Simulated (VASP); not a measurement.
Runs of VASP 6.6.1 on AlN. It takes space group F-43m (No. 216, cubic). The conventional cell has a = 4.370 Å, b = 4.370 Å, c = 4.370 Å, α = 90.00°, β = 90.00°, γ = 90.00°. Within 2.5 Å of Al (site symmetry -43m) lie 4 N at 1.89 Å. Within 2.5 Å of N (site symmetry -43m) lie 4 Al at 1.89 Å. 

```csv
level,k mesh,cutoff (eV),gap on the mesh (eV),pressure (GPa)
r2SCAN,6 × 6 × 6,660,(a),-0.4
PBE,20 × 20 × 20,600,3.32,4.2
PBE,10 × 10 × 10,600,3.32,4.2
PBE,16 × 16 × 16,600,3.32,4.2
```

Alike in all rows: task single point; potentials or basis VASP PAW PBE potentials, release 64 (Al, N); no spin polarisation; cell as given; smearing gaussian 0.01 eV.

Task: Fill in the values left out.

Result: (a) 3.93.

Caveats: the structure was generated, so it needn't be the stable form of AlN; the cell stands under pressure (at least some runs); the PAW data sets were made with another functional, which shifts forces and pressure a little (at least some runs).

A k mesh can miss the band edges.

Wall times with 2 atoms in the input: r2SCAN single point, 24 s; PBE single point (3 runs), 10 to 74 s each. They ran on one MPI rank of Intel Xeon 8481C. Launch command: `mpirun -np 1 vasp_std > vasp.out`. This isn't a like-for-like benchmark. The hosts were shared with other jobs.
